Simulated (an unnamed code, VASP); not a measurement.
## One calculation of CdTe, two programs

File INCAR:

```
SYSTEM = CdTe
ALGO = Normal
EDIFF = 1E-7
EDIFFG = -0.002
ENCUT = 500
GGA = PE
GGA_COMPAT = .FALSE.
IBRION = 2
ISIF = 3
ISMEAR = 0
LASPH = .TRUE.
LCHARG = .FALSE.
LREAL = .FALSE.
LWAVE = .FALSE.
NELM = 120
NELMIN = 4
NSW = 100
PREC = Accurate
SIGMA = 0.02
```

Contents of KPOINTS:

```
k-points
0
G
  10 10 10
  0 0 0
```

The input POSCAR:

```
CdTe
1.0
    0.0000000000      3.3094349698      3.3094349698
    3.3094349698      0.0000000000      3.3094349698
    3.3094349698      3.3094349698      0.0000000000
Cd Te
1 1
Direct
    0.0000000000      0.0000000000      0.0000000000
    0.2500000000      0.2500000000      0.2500000000
```

Input for the unnamed code:

```yaml
crystal:
  lattice:
    - [0.0, 3.3094349698, 3.3094349698]
    - [3.3094349698, 0.0, 3.3094349698]
    - [3.3094349698, 3.3094349698, 0.0]
  atoms:
    - { symbol: Cd, position: [0.0, 0.0, 0.0] }
    - { symbol: Te, position: [0.25, 0.25, 0.25] }
basis:
  ecutwfc: 420
kpoints:
  mp_grid: { grid: [10, 10, 10] }
hamiltonian:
  xc: pbe
  pseudopotentials: { kind: paw, paw: { folder: soft_1 } }
scf:
  occupations: { method: gaussian, width: 0.02 }
output:
  forces: true
  stress: true
  eigenvalues: true
  write_density: true
  write_potential: true
  elf: true
  volumetric_format: npy
relax:
  adjacent_minimum: "off"
  f_tol: 0.002
  max_steps: 80
  cell: { stress_tol: 0.02 }
```

Alike in both runs: task relaxation of cell and atoms; functional PBE; k mesh 10 × 10 × 10; occupations gaussian, width 0.02 eV; no spin polarisation.

|  | VASP | unnamed code |
| --- | --- | --- |
| version | VASP 6.6.1 | unnamed code |
| potentials or method | VASP PAW PBE potentials, release 64 (Cd, Te) | scalar-relativistic, plane waves, PAW |
| plane-wave cutoff (eV) | 500 | 420 |
| valence electrons in the cell | 18 | 36 |

The unnamed code gave:

```
gap on the k mesh at the Fermi level, each at its own relaxed structure (eV)  : 0.58
relaxed volume (Å³/atom)                                                      : 36.25
relaxed length of the cell vector where the two differ most in proportion (Å) : 4.680
```

Question: Estimate VASP's values.

Answer: gap on the k mesh at the Fermi level, each at its own relaxed structure (eV): 0.57; relaxed volume (Å³/atom): 36.34; relaxed length of the cell vector where the two differ most in proportion (Å): 4.684.

VASP's potentials hold 18 valence electrons a cell and the unnamed code's 36, so a difference there can come from the potentials and not from the codes.

Spin-orbit coupling is off throughout.

Cost of the runs:

- unnamed code: 7.4 s of wall time on 2 threads of an Intel Xeon Platinum 8375C (Ice Lake), started by `dft run input.yaml --threads 2 --pin off --max-ram 5120MiB --backend cpu --events-out ev --progress --plain --runs-dir out`.

Each run was timed once on a host shared with other jobs, which can slow it. The unnamed code's time covers its whole relaxation, of 2 steps. The unnamed code was a development build. These times show the scale of the cost.
